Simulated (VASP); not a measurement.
Here is a VASP 6.6.1 calculation.

INCAR

```
SYSTEM = Br2O5
ALGO = Normal
EDIFF = 1E-7
ENCUT = 520
GGA = PE
ISIF = 2
ISMEAR = -1
KPAR = 4
LASPH = .True.
LCHARG = .True.
LREAL = .False.
LVHAR = .True.
LWAVE = .False.
NBANDS = 57
NELM = 60
PREC = Accurate
SIGMA = 0.06122561905347299
```

The input KPOINTS:

```
k-points
0
Gamma
  20 20 20
  0 0 0
```

The input POSCAR:

```
Br2O5
1.0
    5.3466787314      0.0000000000      0.0000000000
    0.0000000000      5.3466787314      0.0000000000
    0.0000000000      0.0000000000      5.3466787314
Br O
4 10
Direct
    0.0000000000      0.0000000000      0.0000000000
    0.5000000000      0.5000000000      0.0000000000
    0.5000000000      0.0000000000      0.5000000000
    0.0000000000      0.5000000000      0.5000000000
    0.5000000000      0.0000000000      0.0000000000
    0.0000000000      0.5000000000      0.0000000000
    0.0000000000      0.0000000000      0.5000000000
    0.5000000000      0.5000000000      0.5000000000
    0.7500000000      0.7500000000      0.2500000000
    0.7500000000      0.2500000000      0.7500000000
    0.2500000000      0.7500000000      0.7500000000
    0.7500000000      0.2500000000      0.2500000000
    0.2500000000      0.7500000000      0.2500000000
    0.2500000000      0.2500000000      0.7500000000
```

Potentials or basis: VASP PAW PBE potentials, release 64 (Br, O).

Launch:

```console
$ cat potpaw_PBE.64/Br/POTCAR potpaw_PBE.64/O/POTCAR > POTCAR
$ mpirun -np 4 vasp_std > vasp.out
```

Problem. What does it give for the pressure?

Solution. 2.0 GPa.

Problem. Estimate the band gap on the k mesh.

Solution. Zero (bands 44 and 45 overlap by 0.37 eV).

The PBE single point behind this (14 atoms in its input) took 6.1 min of wall time on 4 MPI ranks of Intel Xeon 6975P-C (Granite Rapids). The host was shared with other jobs, which can slow a run.
